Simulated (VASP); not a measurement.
# SiO2 (P3_121) in VASP: single point with PBEsol

Aim: the single point of SiO2 with PBEsol.

All numbers are computed with VASP 6.6.1; they aren't measurements. Logs are shortened: lines on timing, memory, paths and dates and some standing lists are left out, and cuts for length are marked.

## Step 1: The cell of the first run

The structure is trigonal, space group P3_121 (No. 152). Conventional cell: a = 4.951 Å, b = 4.951 Å, c = 5.442 Å, α = 90.00°, β = 90.00°, γ = 120.00°. Si (site symmetry 2) has 4 O at 1.62 Å within 2.2 Å. Within 2.2 Å of O (site symmetry 1) lie 2 Si at 1.62 Å.

## Step 2: Single point, PBEsol

INCAR reads:

```
SYSTEM = SiO2
ALGO = Normal ; EDIFF = 1E-6
ENCUT = 600 ; GGA = PS
GGA_COMPAT = .FALSE. ; ISIF = 2
ISMEAR = 0 ; LASPH = .TRUE.
LCHARG = .FALSE. ; LREAL = .FALSE.
LWAVE = .FALSE. ; NBANDS = 34
NELM = 120 ; PREC = Accurate
SIGMA = 0.02
```

KPOINTS reads:

```
k-points
0
G
  9 9 6
  0 0 0
```

POSCAR reads:

```
SiO2
1.0
    4.9507214387      0.0000000000      0.0000000000
   -2.4753607194      4.2874505330      0.0000000000
    0.0000000000      0.0000000000      5.4415869096
Si O
3 6
Direct
    0.5295541230      0.0000000000      0.3333333333
    0.0000000000      0.5295541230      0.6666666667
    0.4704458770      0.4704458770      0.0000000000
    0.4125707795      0.1458040151      0.1189719499
    0.8541959849      0.2667667643      0.4523052833
    0.7332332357      0.5874292205      0.7856386166
    0.1458040151      0.4125707795      0.8810280501
    0.2667667643      0.8541959849      0.5476947167
    0.5874292205      0.7332332357      0.2143613834
```

Potentials or basis: VASP PAW PBE potentials, release 64 (Si, O).

Run with:

```console
$ cat potpaw_PBE.64/Si/POTCAR potpaw_PBE.64/O/POTCAR > POTCAR
$ mpirun -np 1 vasp_std > vasp.out
```

OUTCAR:

```text
SYSTEM = SiO2
   EDIFF = 1E-6
   ENCUT = 600
   GGA = PS
   ISIF = 2
   ISMEAR = 0
   LASPH = .TRUE.
   LREAL = .FALSE.
   NELM = 120
   PREC = Accurate

 ion  position               nearest neighbor table
   1  0.530  0.000  0.333-   9 1.62   5 1.62   4 1.62   8 1.62   3 3.08   3 3.08   2 3.08   2 3.08

   2  0.000  0.530  0.667-   6 1.62   8 1.62   7 1.62   5 1.62   3 3.08   3 3.08   1 3.08   1 3.08

   3  0.470  0.470  0.000-   7 1.62   4 1.62   6 1.62   9 1.62   2 3.08   2 3.08   1 3.08   1 3.08

   4  0.413  0.146  0.119-   3 1.62   1 1.62
   5  0.854  0.267  0.452-   1 1.62   2 1.62
   6  0.733  0.587  0.786-   2 1.62   3 1.62
   7  0.146  0.413  0.881-   3 1.62   2 1.62
   8  0.267  0.854  0.548-   2 1.62   1 1.62
   9  0.587  0.733  0.214-   1 1.62   3 1.62

  LATTYP: Found a hexagonal cell.
 ALAT       =     4.9507214387
 C/A-ratio  =     1.0991502909

  Lattice vectors:

 A1 = (   4.9507214387,   0.0000000000,   0.0000000000)
 A2 = (  -2.4753607194,   4.2874505330,   0.0000000000)
 A3 = (   0.0000000000,   0.0000000000,   5.4415869096)

Analysis of symmetry for initial positions (statically):
=====================================================================
 Subroutine PRICEL returns:
 Original cell was already a primitive cell.

 Routine SETGRP: Setting up the symmetry group for a
 hexagonal supercell.

 Subroutine GETGRP returns: Found  6 space group operations
 (whereof  2 operations were pure point group operations)
 out of a pool of 24 trial point group operations.

The static configuration has the point symmetry C_2 .
 The point group associated with its full space group is D_3 .

Analysis of symmetry for dynamics (positions and initial velocities):
=====================================================================
 Subroutine PRICEL returns:
 Original cell was already a primitive cell.

 Routine SETGRP: Setting up the symmetry group for a
 hexagonal supercell.

 Subroutine GETGRP returns: Found  6 space group operations
 (whereof  2 operations were pure point group operations)
 out of a pool of 24 trial point group operations.

The dynamic configuration has the point symmetry C_2 .
 The point group associated with its full space group is D_3 .

 Subroutine INISYM returns: Found  6 space group operations
 (whereof  2 operations are pure point group operations),
 and found     1 'primitive' translations

----------------------------------------------------------------------------------------

                                     Primitive cell

  volume of cell :     115.5030

  direct lattice vectors                    reciprocal lattice vectors
     4.950721439  0.000000000  0.000000000     0.201990763  0.116619421  0.000000000
    -2.475360719  4.287450533  0.000000000     0.000000000  0.233238843  0.000000000
     0.000000000  0.000000000  5.441586910     0.000000000  0.000000000  0.183769922

  length of vectors
     4.950721439  4.950721439  5.441586910     0.233238843  0.233238843  0.183769922

  position of ions in fractional coordinates (direct lattice)
     0.529554123  0.000000000  0.333333333
     0.000000000  0.529554123  0.666666667
     0.470445877  0.470445877  0.000000000
     0.412570780  0.145804015  0.118971950
     0.854195985  0.266766764  0.452305283
     0.733233236  0.587429220  0.785638617
     0.145804015  0.412570780  0.881028050
     0.266766764  0.854195985  0.547694717
     0.587429220  0.733233236  0.214361383

  ion indices of the primitive-cell ions
   primitive index   ion index
                 1           1
                 2           2
                 3           3
                 4           4
                 5           5
                 6           6
                 7           7
                 8           8
                 9           9

----------------------------------------------------------------------------------------

 KPOINTS: k-points

Automatic generation of k-mesh.
 Grid dimensions read from file:
 generate k-points for:    9    9    6

 Generating k-lattice:

  Cartesian coordinates                     Fractional coordinates (reciprocal lattice)
     0.022443418  0.012957713  0.000000000     0.111111111  0.000000000  0.000000000
     0.000000000  0.025915427  0.000000000     0.000000000  0.111111111  0.000000000
     0.000000000  0.000000000  0.030628320     0.000000000  0.000000000  0.166666667

  Length of vectors
     0.025915427  0.025915427  0.030628320

  Shift w.r.t. Gamma in fractional coordinates (k-lattice)
     0.000000000  0.000000000  0.000000000

 Subroutine IBZKPT returns following result:
 ===========================================

 Found     62 irreducible k-points:

 Following reciprocal coordinates:
            Coordinates               Weight
  0.000000  0.000000  0.000000      1.000000
  0.111111 -0.000000  0.000000      6.000000
  0.222222 -0.000000  0.000000      6.000000
  0.333333  0.000000  0.000000      6.000000
  0.444444 -0.000000  0.000000      6.000000
  0.111111  0.111111  0.000000      6.000000
[... 16 lines left out ...]
  0.222222  0.111111  0.166667     12.000000
 -0.111111  0.333333  0.166667     12.000000
 [... further k-points ...]
   k-points           NKPTS =     62   k-points in BZ     NKDIM =     62   number of bands    NBANDS=     34
   number of dos      NEDOS =    301   number of ions     NIONS =      9
   total plane-waves  NPLWV =  76800
   dimension x,y,z NGX =    40 NGY =   40 NGZ =   48
   dimension x,y,z NGXF=    80 NGYF=   80 NGZF=   96
   ions per type =               3   6
   NGX,Y,Z   is equivalent  to a cutoff of  13.43, 13.43, 14.66 a.u.
   NGXF,Y,Z  is equivalent  to a cutoff of  26.86, 26.86, 29.33 a.u.
 SYSTEM =  SiO2
   PREC   = accura    normal or accurate (medium, high low for compatibility)
   ISTART =      0    job   : 0-new  1-cont  2-samecut
   ICHARG =      2    charge: 1-file 2-atom 10-const
   ISPIN  =      1    spin polarized calculation?
   LNONCOLLINEAR =      F non collinear calculations
   LSORBIT =      F    spin-orbit coupling
   LASPH  =      T    aspherical Exc in radial PAW
   ENCUT  =  600.0 eV  44.10 Ry    6.64 a.u.   9.89  9.89 10.87*2*pi/ulx,y,z
   NELM   =    120;   NELMIN=  2; NELMDL= -5     # of ELM steps
   EDIFF  = 0.1E-05   stopping-criterion for ELM
   LREAL  =      F    real-space projection
   EDIFFG = 0.1E-04   stopping-criterion for IOM
   NSW    =      0    number of steps for IOM
   IBRION =     -1    ionic relax: 0-MD 1-quasi-New 2-CG
   NFREE  =      0    steps in history (QN), initial steepest desc. (CG)
   ISIF   =      2    stress and relaxation
   ISYM   =      2    0-nonsym 1-usesym 2-fastsym
   POTIM  = 0.5000    time-step for ionic-motion
   TEBEG  =    0.0;   TEEND  =   0.0 temperature during run
   PSTRESS=    0.0 pullay stress
   NELECT =      48.0000    total number of electrons
   NUPDOWN=      -1.0000    fix difference up-down
   EMIN   =  10.00;   EMAX   =-10.00  energy-range for DOS
   EFERMI =   0.00;   METHOD = LEGACY
   ISMEAR =     0;   SIGMA  =   0.02  broadening in eV -4-tet -1-fermi 0-gaus
   EFERMI_NEDOS =   21; number of points for ismear=-14 and -15
   IALGO  =     38    algorithm
   IMIX   =      4    mixing-type and parameters
     AMIX     =   0.40;   BMIX     =  1.00
     AMIX_MAG =   1.60;   BMIX_MAG =  1.00
  volume/ion in A,a.u.               =      12.83        86.61
  Fermi-wavevector in a.u.,A,eV,Ry     =   1.221680  2.308641 20.306728  1.492502
  Thomas-Fermi vector in A             =   2.356854
   LORBIT       =      0    0 simple, 1 ext, 2 COOP (PROOUT), +10 PAW based schemes
   GGA     = PS    functional components
   LHFCALC =     F    Hartree Fock is set to
   AEXX    =    0.0000 exact exchange contribution
   IVDW    =     0    specifies the selected vdW correction
   LEPSILON=     F    determine dielectric tensor
   LRPA    =     F    only Hartree local field effects (RPA)
 non-spin polarized calculation
 Gauss-broadening in eV      SIGMA  =   0.02
  energy-cutoff  :      600.00
  volume of cell :      115.50
 maximum number of plane-waves:      3882
   NGX = 19   NGY = 19   NGZ = 21

 number of electron      48.0000008 magnetization

 Free energy of the ion-electron system (eV)
  ---------------------------------------------------
  ext. energy  EPLUGINS =         0.00000000
  ---------------------------------------------------
  free energy    TOTEN  =       -74.02983597 eV

  energy without entropy =      -74.02983597  energy(sigma->0) =      -74.02983597

 E-fermi :   0.9647     XC(G=0):  -9.3342

 val. band max:        0.8538398868   @ k =   0.3333   0.3333   0.0000
 cond. band min:       6.5716911247   @ k =   0.0000   0.0000   0.0000
 fundamental gap:      5.7178512379
 Fermi energy:         0.9647415325

 k-point     1 :       0.0000    0.0000    0.0000
  band No.  band energies     occupation
      1     -18.4156      2.00000
      2     -16.9056      2.00000
      3     -16.9056      2.00000
      4     -16.2660      2.00000
      5     -16.2436      2.00000
      6     -16.2436      2.00000
[... 26 lines left out ...]
     33      13.2041      0.00000
     34      13.2055      0.00000

 k-point     2 :       0.1111   -0.0000    0.0000
  band No.  band energies     occupation
      1     -18.3795      2.00000
      2     -16.9464      2.00000
      3     -16.9007      2.00000
      4     -16.2803      2.00000
      5     -16.2512      2.00000
      6     -16.2421      2.00000
[... 26 lines left out ...]
     33      13.0538      0.00000
     34      13.1222      0.00000

 k-point     3 :       0.2222   -0.0000    0.0000
  band No.  band energies     occupation
      1     -18.2753      2.00000
      2     -17.0683      2.00000
      3     -16.8882      2.00000
      4     -16.3038      2.00000
      5     -16.2675      2.00000
      6     -16.2474      2.00000
[... 26 lines left out ...]
     33      12.9626      0.00000
     34      13.1239      0.00000

 k-point     4 :       0.3333    0.0000    0.0000
  band No.  band energies     occupation
      1     -18.1194      2.00000
      2     -17.2522      2.00000
      3     -16.8732      2.00000
      4     -16.3196      2.00000
      5     -16.2827      2.00000
      6     -16.2594      2.00000
[... 26 lines left out ...]
     33      12.8679      0.00000
     34      13.0727      0.00000

 k-point     5 :       0.4444   -0.0000    0.0000
  band No.  band energies     occupation
      1     -17.9630      2.00000
      2     -17.4299      2.00000
      3     -16.8629      2.00000
      4     -16.3259      2.00000
      5     -16.2907      2.00000
      6     -16.2698      2.00000
[... 621 lines left out ...]
 k-point    22 :       0.1111    0.1111    0.1667
  band No.  band energies     occupation
      1     -18.2597      2.00000
      2     -17.2812      2.00000
      3     -16.6851      2.00000
      4     -16.2939      2.00000
      5     -16.2664      2.00000
      6     -16.2440      2.00000
[... 26 lines left out ...]
     33      12.9847      0.00000
     34      13.1179      0.00000

 k-point    23 :       0.2222    0.1111    0.1667
  band No.  band energies     occupation
      1     -18.1346      2.00000
      2     -17.3207      2.00000
      3     -16.7835      2.00000
      4     -16.3121      2.00000
      5     -16.2861      2.00000
      6     -16.2522      2.00000
[... 26 lines left out ...]
     33      12.7887      0.00000
     34      13.0403      0.00000

 k-point    24 :      -0.1111    0.3333    0.1667
  band No.  band energies     occupation
      1     -18.1358      2.00000
      2     -17.3118      2.00000
      3     -16.7989      2.00000
      4     -16.3090      2.00000
      5     -16.2791      2.00000
      6     -16.2543      2.00000
[... 26 lines left out ...]
     33      12.8634      0.00000
     34      12.9823      0.00000

 [... further k-points ...]
[... 5 lines left out ...]
  --------------------------------------------------------------------------------------
  -------------------------------------------------------------------------------------
  Total        0.1560758      0.1560758      0.1966673     -0.0000000      0.0000000     -0.0000000
  in kB        2.1649757      2.1649757      2.7280326     -0.0000000      0.0000000     -0.0000000
  external PRESSURE =       2.3526613 kB  Pullay stress =       0.0000000 kB

 VOLUME and BASIS-vectors are now :
 -----------------------------------------------------------------------------
  energy-cutoff  :      600.00
  volume of cell :      115.50
      direct lattice vectors                 reciprocal lattice vectors
     4.950721439  0.000000000  0.000000000     0.201990763  0.116619421  0.000000000
    -2.475360719  4.287450533  0.000000000     0.000000000  0.233238843  0.000000000
     0.000000000  0.000000000  5.441586910     0.000000000  0.000000000  0.183769922

 POSITION                                       TOTAL-FORCE (eV/Angst)
 -----------------------------------------------------------------------------------
      2.62167      0.00000      1.81386         0.015737     -0.000000      0.000000
     -1.31084      2.27044      3.62772        -0.007868      0.013629      0.000000
      1.16452      2.01701      0.00000        -0.007868     -0.013629      0.000000
      1.68161      0.62513      0.64740         0.002112     -0.009575     -0.004367
      3.56854      1.14375      2.46126         0.007236      0.006617     -0.004367
      2.17593      2.51857      4.27512        -0.009348      0.002958     -0.004367
     -0.29943      1.76888      4.79419        -0.009348     -0.002958      0.004367
     -0.79376      3.66232      2.98033         0.002112      0.009575      0.004367
      1.09318      3.14370      1.16647         0.007236     -0.006617      0.004367
 -----------------------------------------------------------------------------------
    total drift:                                0.000002      0.000003     -0.000000

  FREE ENERGIE OF THE ION-ELECTRON SYSTEM (eV)
  ---------------------------------------------------
  free  energy   TOTEN  =       -74.0298359702 eV

  energy  without entropy=      -74.0298359702  energy(sigma->0) =      -74.02983597
```

Run time: 4.5 min. Hardware: 1 thread of Oxide Virtual Turin-like, shared host; peak memory 0.36 GiB.

Results:

```yaml
Free_energy: -74.0298 eV
Pressure: 0.2 GPa
Largest_force: 0.016 eV/Å
Band_gap_on_the_k_mesh: 5.72 eV (least direct gap 6.03 eV)
```

Forces on the atoms (eV/Å):
```
Si   0.016  0.000  0.000
Si  -0.008  0.014  0.000
Si  -0.008 -0.014  0.000
O    0.002 -0.010 -0.004
O    0.007  0.007 -0.004
O   -0.009  0.003 -0.004
O   -0.009 -0.003  0.004
O    0.002  0.010  0.004
O    0.007 -0.007  0.004
```

Levels at points of the mesh, in eV from the valence-band top:
| k point | band 21 | band 22 | band 23 | band 24 | band 25 | band 26 | band 27 | band 28 |
| --- | --- | --- | --- | --- | --- | --- | --- | --- |
| (0.00, 0.00, 0.00) | -1.00 | -0.68 | -0.32 | -0.32 | 5.72 | 9.04 | 9.04 | 9.49 |
| (0.00, 0.00, 0.50) | -1.21 | -0.21 | -0.21 | -0.09 | 7.67 | 7.67 | 8.79 | 9.47 |

Caveat: the PAW data sets were made with another functional, which shifts forces and pressure a little. A k mesh can miss the band edges.
